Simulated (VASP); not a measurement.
# Lu (Pm-3m) in VASP: notebook

Runs on Lu. Level: LDA. Tasks: single point.

All numbers are computed with VASP 6.6.1; they aren't measurements. Logs are shortened: lines on timing, memory, paths and dates and some standing lists are left out, and cuts for length are marked.

### 1 The cell of the first run

Symmetry: Pm-3m, No. 221, cubic system. Conventional cell: a = 3.051 Å, b = 3.051 Å, c = 3.051 Å, α = 90.00°, β = 90.00°, γ = 90.00°. Within 4.0 Å of Lu (site symmetry m-3m) lie 6 Lu at 3.05 Å.

This isn't the form of Lu at room conditions, which is hcp.

### 2 Single point, LDA

File INCAR:

```
PREC = Accurate
ENCUT = 520
EDIFF = 1E-7
ISMEAR = -1
SIGMA = 0.1
LREAL = False
LASPH = True
NELM = 60
ALGO = Normal
ISIF = 2
LWAVE = False
LCHARG = False
GGA = CA
NBANDS = 18
```

File KPOINTS:

```
Automatic mesh
0
Gamma
  10 10 10
```

File POSCAR:

```
Lu
1.0
    3.0510203025      0.0000000000      0.0000000000
    0.0000000000      3.0510203025      0.0000000000
    0.0000000000      0.0000000000      3.0510203025
Lu
1
Direct
    0.0000000000      0.0000000000      0.0000000000
```

Potentials or basis: VASP PAW PBE potentials, release 64 (Lu).

Started as:

```
$ cat potpaw_PBE.64/Lu/POTCAR > POTCAR
$ mpirun -np 1 vasp_std > vasp.out
```

OUTCAR:

```text
PREC = Accurate
   ENCUT = 520
   EDIFF = 1E-7
   ISMEAR = -1
   LREAL = False
   LASPH = True
   NELM = 60
   ISIF = 2
   GGA = CA

 ion  position               nearest neighbor table
   1  0.000  0.000  0.000-

  LATTYP: Found a simple cubic cell.
 ALAT       =     3.0510203025

  Lattice vectors:

 A1 = (   3.0510203025,   0.0000000000,   0.0000000000)
 A2 = (   0.0000000000,   3.0510203025,   0.0000000000)
 A3 = (   0.0000000000,   0.0000000000,   3.0510203025)

Analysis of symmetry for initial positions (statically):
=====================================================================
 Subroutine PRICEL returns:
 Original cell was already a primitive cell.

 Routine SETGRP: Setting up the symmetry group for a
 simple cubic supercell.

 Subroutine GETGRP returns: Found 48 space group operations
 (whereof 48 operations were pure point group operations)
 out of a pool of 48 trial point group operations.

The static configuration has the point symmetry O_h .

Analysis of symmetry for dynamics (positions and initial velocities):
=====================================================================
 Subroutine PRICEL returns:
 Original cell was already a primitive cell.

 Routine SETGRP: Setting up the symmetry group for a
 simple cubic supercell.

 Subroutine GETGRP returns: Found 48 space group operations
 (whereof 48 operations were pure point group operations)
 out of a pool of 48 trial point group operations.

The dynamic configuration has the point symmetry O_h .

 Subroutine INISYM returns: Found 48 space group operations
 (whereof 48 operations are pure point group operations),
 and found     1 'primitive' translations

----------------------------------------------------------------------------------------

                                     Primitive cell

  volume of cell :      28.4011

  direct lattice vectors                    reciprocal lattice vectors
     3.051020303  0.000000000  0.000000000     0.327759209  0.000000000  0.000000000
     0.000000000  3.051020303  0.000000000     0.000000000  0.327759209  0.000000000
     0.000000000  0.000000000  3.051020303     0.000000000  0.000000000  0.327759209

  length of vectors
     3.051020303  3.051020303  3.051020303     0.327759209  0.327759209  0.327759209

  position of ions in fractional coordinates (direct lattice)
     0.000000000  0.000000000  0.000000000

  ion indices of the primitive-cell ions
   primitive index   ion index
                 1           1

----------------------------------------------------------------------------------------

 KPOINTS: Automatic mesh

Automatic generation of k-mesh.
 Grid dimensions read from file:
 generate k-points for:   10   10   10

 Generating k-lattice:

  Cartesian coordinates                     Fractional coordinates (reciprocal lattice)
     0.032775921  0.000000000  0.000000000     0.100000000  0.000000000  0.000000000
     0.000000000  0.032775921  0.000000000     0.000000000  0.100000000  0.000000000
     0.000000000  0.000000000  0.032775921     0.000000000  0.000000000  0.100000000

  Length of vectors
     0.032775921  0.032775921  0.032775921

  Shift w.r.t. Gamma in fractional coordinates (k-lattice)
     0.000000000  0.000000000  0.000000000

 Subroutine IBZKPT returns following result:
 ===========================================

 Found     56 irreducible k-points:

 Following reciprocal coordinates:
            Coordinates               Weight
  0.000000  0.000000  0.000000      1.000000
  0.100000  0.000000  0.000000      6.000000
  0.200000  0.000000  0.000000      6.000000
  0.300000  0.000000  0.000000      6.000000
  0.400000  0.000000  0.000000      6.000000
  0.500000  0.000000  0.000000      3.000000
[... 16 lines left out ...]
  0.200000  0.100000  0.100000     24.000000
  0.300000  0.100000  0.100000     24.000000
 [... further k-points ...]
   k-points           NKPTS =     56   k-points in BZ     NKDIM =     56   number of bands    NBANDS=     18
   number of dos      NEDOS =    301   number of ions     NIONS =      1
   total plane-waves  NPLWV =  13824
   dimension x,y,z NGX =    24 NGY =   24 NGZ =   24
   dimension x,y,z NGXF=    48 NGYF=   48 NGZF=   48
   ions per type =               1
   NGX,Y,Z   is equivalent  to a cutoff of  13.08, 13.08, 13.08 a.u.
   NGXF,Y,Z  is equivalent  to a cutoff of  26.15, 26.15, 26.15 a.u.
 SYSTEM =  unknown system
   PREC   = accura    normal or accurate (medium, high low for compatibility)
   ISTART =      0    job   : 0-new  1-cont  2-samecut
   ICHARG =      2    charge: 1-file 2-atom 10-const
   ISPIN  =      1    spin polarized calculation?
   LNONCOLLINEAR =      F non collinear calculations
   LSORBIT =      F    spin-orbit coupling
   LASPH  =      T    aspherical Exc in radial PAW
   ENCUT  =  520.0 eV  38.22 Ry    6.18 a.u.   5.67  5.67  5.67*2*pi/ulx,y,z
   NELM   =     60;   NELMIN=  2; NELMDL= -5     # of ELM steps
   EDIFF  = 0.1E-06   stopping-criterion for ELM
   LREAL  =      F    real-space projection
   EDIFFG = 0.1E-05   stopping-criterion for IOM
   NSW    =      0    number of steps for IOM
   IBRION =     -1    ionic relax: 0-MD 1-quasi-New 2-CG
   NFREE  =      0    steps in history (QN), initial steepest desc. (CG)
   ISIF   =      2    stress and relaxation
   ISYM   =      2    0-nonsym 1-usesym 2-fastsym
   POTIM  = 0.5000    time-step for ionic-motion
   TEBEG  =    0.0;   TEEND  =   0.0 temperature during run
   PSTRESS=    0.0 pullay stress
   NELECT =      25.0000    total number of electrons
   NUPDOWN=      -1.0000    fix difference up-down
   EMIN   =  10.00;   EMAX   =-10.00  energy-range for DOS
   EFERMI =   0.00;   METHOD = LEGACY
   ISMEAR =    -1;   SIGMA  =   0.10  broadening in eV -4-tet -1-fermi 0-gaus
   EFERMI_NEDOS =   21; number of points for ismear=-14 and -15
   IALGO  =     38    algorithm
   IMIX   =      4    mixing-type and parameters
     AMIX     =   0.40;   BMIX     =  1.00
     AMIX_MAG =   1.60;   BMIX_MAG =  1.00
  volume/ion in A,a.u.               =      28.40       191.66
  Fermi-wavevector in a.u.,A,eV,Ry     =   1.568952  2.964890 33.492255  2.461611
  Thomas-Fermi vector in A             =   2.670907
   LORBIT       =      0    0 simple, 1 ext, 2 COOP (PROOUT), +10 PAW based schemes
   GGA     = CA    functional components
   LHFCALC =     F    Hartree Fock is set to
   AEXX    =    0.0000 exact exchange contribution
   IVDW    =     0    specifies the selected vdW correction
   LEPSILON=     F    determine dielectric tensor
   LRPA    =     F    only Hartree local field effects (RPA)
 non-spin polarized calculation
  energy-cutoff  :      520.00
  volume of cell :       28.40
 maximum number of plane-waves:       776
 NGX is ok and might be reduce to    24

 number of electron      25.0000010 magnetization

 Free energy of the ion-electron system (eV)
  ---------------------------------------------------
  ext. energy  EPLUGINS =         0.00000000
  ---------------------------------------------------
  free energy    TOTEN  =        -4.36359855 eV

  energy without entropy =       -4.30468444  energy(sigma->0) =       -4.33414149

 E-fermi :   1.9538     XC(G=0): -11.0358

 val. band max:        1.9481252112   @ k =   0.2000   0.1000   0.1000
 cond. band min:       1.9634948849   @ k =   0.5000   0.0000   0.0000
 fundamental gap:      0.0153696737
 Fermi energy:         1.9538081852

 k-point     1 :       0.0000    0.0000    0.0000
  band No.  band energies     occupation
      1     -54.1413      2.00000
      2     -24.6157      2.00000
      3     -24.6157      2.00000
      4     -24.6157      2.00000
      5      -3.9434      2.00000
      6      -3.2548      2.00000
[... 10 lines left out ...]
     17       8.8136      0.00000
     18      13.7844      0.00000

 k-point     2 :       0.1000    0.0000    0.0000
  band No.  band energies     occupation
      1     -54.1364      2.00000
      2     -24.7027      2.00000
      3     -24.6084      2.00000
      4     -24.6084      2.00000
      5      -3.7058      2.00000
      6      -3.2601      2.00000
[... 10 lines left out ...]
     17       8.8474      0.00000
     18      12.6604      0.00000

 k-point     3 :       0.2000    0.0000    0.0000
  band No.  band energies     occupation
      1     -54.1235      2.00000
      2     -24.9245      2.00000
      3     -24.5892      2.00000
      4     -24.5892      2.00000
      5      -3.2737      2.00000
      6      -3.2634      2.00000
[... 10 lines left out ...]
     17       8.9372      0.00000
     18      11.0672      0.00000

 k-point     4 :       0.3000    0.0000    0.0000
  band No.  band energies     occupation
      1     -54.1075      2.00000
      2     -25.1877      2.00000
      3     -24.5654      2.00000
      4     -24.5654      2.00000
      5      -3.2998      2.00000
      6      -3.2897      2.00000
[... 10 lines left out ...]
     17       9.0514      0.00000
     18      10.3024      0.00000

 k-point     5 :       0.4000    0.0000    0.0000
  band No.  band energies     occupation
      1     -54.0946      2.00000
      2     -25.3925      2.00000
      3     -24.5460      2.00000
      4     -24.5460      2.00000
      5      -3.3260      2.00000
      6      -3.3020      2.00000
[... 10 lines left out ...]
     17       9.1464      0.00000
     18      10.7936      0.00000

 k-point     6 :       0.5000    0.0000    0.0000
  band No.  band energies     occupation
      1     -54.0896      2.00000
      2     -25.4689      2.00000
      3     -24.5386      2.00000
      4     -24.5386      2.00000
      5      -3.3353      2.00000
      6      -3.3066      2.00000
[... 10 lines left out ...]
     17       9.1834      0.00000
     18      11.4759      0.00000

 k-point     7 :       0.1000    0.1000    0.0000
  band No.  band energies     occupation
      1     -54.1315      2.00000
      2     -24.7000      2.00000
      3     -24.6899      2.00000
      4     -24.6011      2.00000
      5      -3.4711      2.00000
      6      -3.2586      2.00000
[... 10 lines left out ...]
     17       8.4958      0.00000
     18      13.1195      0.00000

 k-point     8 :       0.2000    0.1000    0.0000
  band No.  band energies     occupation
      1     -54.1186      2.00000
      2     -24.9160      2.00000
      3     -24.6744      2.00000
      4     -24.5820      2.00000
      5      -3.2707      2.00000
      6      -3.2596      2.00000
[... 10 lines left out ...]
     17       8.4981      0.00000
     18      11.6542      0.00000
[... 229 lines left out ...]
     17       6.4039      0.00000
     18      11.1505      0.00000

 k-point    20 :       0.5000    0.4000    0.0000
  band No.  band energies     occupation
      1     -54.0441      2.00000
      2     -25.3624      2.00000
      3     -25.2778      2.00000
      4     -24.4725      2.00000
      5      -3.3169      2.00000
      6      -3.3081      2.00000
[... 10 lines left out ...]
     17       6.4140      0.00000
     18      11.0615      0.00000

 k-point    21 :       0.5000    0.5000    0.0000
  band No.  band energies     occupation
      1     -54.0392      2.00000
      2     -25.3510      2.00000
      3     -25.3510      2.00000
      4     -24.4654      2.00000
      5      -3.3157      2.00000
      6      -3.3157      2.00000
[... 10 lines left out ...]
     17       6.2023      0.00000
     18      10.9553      0.00000

 k-point    22 :       0.1000    0.1000    0.1000
  band No.  band energies     occupation
      1     -54.1266      2.00000
      2     -24.6971      2.00000
      3     -24.6824      2.00000
      4     -24.6824      2.00000
      5      -3.2697      2.00000
      6      -3.2542      2.00000
[... 10 lines left out ...]
     17       7.9272      0.00000
     18      13.4580      0.00000

 k-point    23 :       0.2000    0.1000    0.1000
  band No.  band energies     occupation
      1     -54.1138      2.00000
      2     -24.9075      2.00000
      3     -24.6712      2.00000
      4     -24.6624      2.00000
      5      -3.2660      2.00000
      6      -3.2572      2.00000
[... 10 lines left out ...]
     17       7.9848      0.00000
     18      12.2409      0.00000

 k-point    24 :       0.3000    0.1000    0.1000
  band No.  band energies     occupation
      1     -54.0979      2.00000
      2     -25.1680      2.00000
      3     -24.6461      2.00000
      4     -24.6375      2.00000
      5      -3.2933      2.00000
      6      -3.2812      2.00000
[... 10 lines left out ...]
     17       8.1379      0.00000
     18      11.1897      0.00000

 [... further k-points ...]

------------------------ aborting loop because EDIFF is reached ----------------------------------------

  FORCE on cell =-STRESS in cart. coord.  units (eV):
  Direction    XX          YY          ZZ          XY          YZ          ZX
  --------------------------------------------------------------------------------------
  -------------------------------------------------------------------------------------
  Total        0.0146061      0.0146061      0.0146061     -0.0000000     -0.0000000      0.0000000
  in kB        0.8239693      0.8239693      0.8239693     -0.0000000     -0.0000000      0.0000000
  external PRESSURE =       0.8239693 kB  Pullay stress =       0.0000000 kB

 VOLUME and BASIS-vectors are now :
 -----------------------------------------------------------------------------
  energy-cutoff  :      520.00
  volume of cell :       28.40
      direct lattice vectors                 reciprocal lattice vectors
     3.051020303  0.000000000  0.000000000     0.327759209  0.000000000  0.000000000
     0.000000000  3.051020303  0.000000000     0.000000000  0.327759209  0.000000000
     0.000000000  0.000000000  3.051020303     0.000000000  0.000000000  0.327759209

 POSITION                                       TOTAL-FORCE (eV/Angst)
 -----------------------------------------------------------------------------------
      0.00000      0.00000      0.00000         0.000000      0.000000      0.000000
 -----------------------------------------------------------------------------------
    total drift:                               -0.000000      0.000000     -0.000000

  FREE ENERGIE OF THE ION-ELECTRON SYSTEM (eV)
  ---------------------------------------------------
  free  energy   TOTEN  =        -4.3635985492 eV

  energy  without entropy=       -4.3046844350  energy(sigma->0) =       -4.33414149
```

It took 48 s on 1 thread of Intel Xeon 8259CL, shared host; peak memory 0.12 GiB.

Results:

- Free energy: -4.3636 eV
- Pressure: 0.1 GPa
- Band gap on the k mesh: zero (an odd number of electrons rules out a gap without spin polarisation)

Levels at points of the mesh, in eV from the Fermi level:
```tsv
k point	band 8	band 9	band 10	band 11	band 12	band 13	band 14	band 15	band 16	band 17
(0.00, 0.00, 0.00)	-5.21	-5.17	-5.17	-5.17	-5.13	-0.64	-0.64	6.86	6.86	6.86
(0.50, 0.00, 0.00)	-5.19	-5.15	-5.10	-5.10	-2.70	0.01	0.24	3.52	3.52	7.23
(0.50, 0.50, 0.00)	-5.17	-5.17	-5.11	-5.09	-2.18	-0.10	4.14	4.14	4.25	4.25
(0.50, 0.50, 0.50)	-5.21	-5.13	-5.13	-5.13	-0.66	-0.66	-0.66	6.52	9.11	9.11
```

Caveat: the PAW data sets were made with another functional, which shifts forces and pressure a little; spin-orbit coupling is left out, which moves the levels of the heavy elements.

### 3 Single point, LDA (24.99 Å³/atom)

This run uses another cell than the first one, of 24.99 Å³/atom.

File INCAR:

```
  PREC = Accurate
  ENCUT = 520
  EDIFF = 1E-6
  ISMEAR = -1
  SIGMA = 0.1
  LREAL = F
  LASPH = T
  NELM = 80
  ALGO = Normal
  ISIF = 2
  LWAVE = F
  LCHARG = F
  GGA = CA
  NBANDS = 18
```

File KPOINTS:

```
Automatic mesh
0
Gamma
  12 12 12
```

File POSCAR:

```
Lu
1.0
    2.9237438523      0.0000000000      0.0000000000
    0.0000000000      2.9237438523      0.0000000000
    0.0000000000      0.0000000000      2.9237438523
Lu
1
Direct
    0.0000000000      0.0000000000      0.0000000000
```

Potentials or basis: VASP PAW PBE potentials, release 64 (Lu).

Started as:

```
$ cat potpaw_PBE.64/Lu/POTCAR > POTCAR
$ mpirun -np 1 vasp_std > vasp.out
```

It took 60 s on 1 thread of Intel Xeon 8259CL, shared host; peak memory 0.13 GiB.

The run converged. Its results:

```yaml
Free_energy: -4.3028 eV
Pressure: 5.5 GPa
Band_gap_on_the_k_mesh: zero (an odd number of electrons rules out a gap without spin polarisation)
```

Levels at points of the mesh, in eV from the Fermi level:
```tsv
k point	band 10	band 11	band 12	band 13	band 14	band 15
(0.00, 0.00, 0.00)	-5.01	-5.01	-4.96	-0.86	-0.86	7.77
(0.50, 0.00, 0.00)	-4.92	-4.92	-2.67	0.16	0.32	3.83
(0.50, 0.50, 0.00)	-4.94	-4.91	-2.67	0.05	4.70	4.70
(0.50, 0.50, 0.50)	-4.96	-4.96	-0.95	-0.95	-0.95	6.70
```

Caveat: the cell stands under pressure; the PAW data sets were made with another functional, which shifts forces and pressure a little; spin-orbit coupling is left out, which moves the levels of the heavy elements.

### 4 Single point, LDA (26.13 Å³/atom)

This run uses another cell than the first one, of 26.13 Å³/atom.

File INCAR:

```
SYSTEM = Lu
PREC = Accurate ; ENCUT = 520
EDIFF = 1E-6 ; ISMEAR = -1
SIGMA = 0.1 ; LREAL = .False.
LASPH = .True. ; NELM = 60
ALGO = Normal ; ISIF = 2
LWAVE = .False. ; LCHARG = .True.
GGA = CA ; LELF = .True.
LVHAR = .True. ; NBANDS = 18
```

File KPOINTS:

```
Automatic mesh
0
Gamma
  12 12 12
  0 0 0
```

File POSCAR:

```
Lu
1.0
    2.9673882547      0.0000000000      0.0000000000
    0.0000000000      2.9673882547      0.0000000000
    0.0000000000      0.0000000000      2.9673882547
Lu
1
Direct
    0.0000000000      0.0000000000      0.0000000000
```

Started as:

```
$ cat potpaw_PBE.64/Lu/POTCAR > POTCAR
$ mpirun -np 1 vasp_std > vasp.out
```

It took 61 s on 1 thread of Intel Xeon 8259CL, shared host; peak memory 0.14 GiB.

It converged, with:

```yaml
Free_energy: -4.3359 eV
Pressure: 3.3 GPa
Band_gap_on_the_k_mesh: zero (an odd number of electrons rules out a gap without spin polarisation)
```

Levels at points of the mesh, in eV from the Fermi level:
```tsv
k point	band 10	band 11	band 12	band 13	band 14	band 15	band 16	band 17
(0.00, 0.00, 0.00)	-5.06	-5.06	-5.01	-0.77	-0.77	7.45	7.45	7.45
(0.50, 0.00, 0.00)	-4.98	-4.98	-2.68	0.20	0.20	3.72	3.72	7.87
(0.50, 0.50, 0.00)	-4.99	-4.97	-2.49	-0.01	4.54	4.54	4.66	4.66
(0.50, 0.50, 0.50)	-5.01	-5.01	-0.84	-0.84	-0.84	6.64	10.14	10.16
```

Caveat: the cell stands under pressure; the PAW data sets were made with another functional, which shifts forces and pressure a little; spin-orbit coupling is left out, which moves the levels of the heavy elements.

(Continued in part 2 of 2.)

The gap in the log of VASP goes by the Fermi energy; the results here count the filled bands.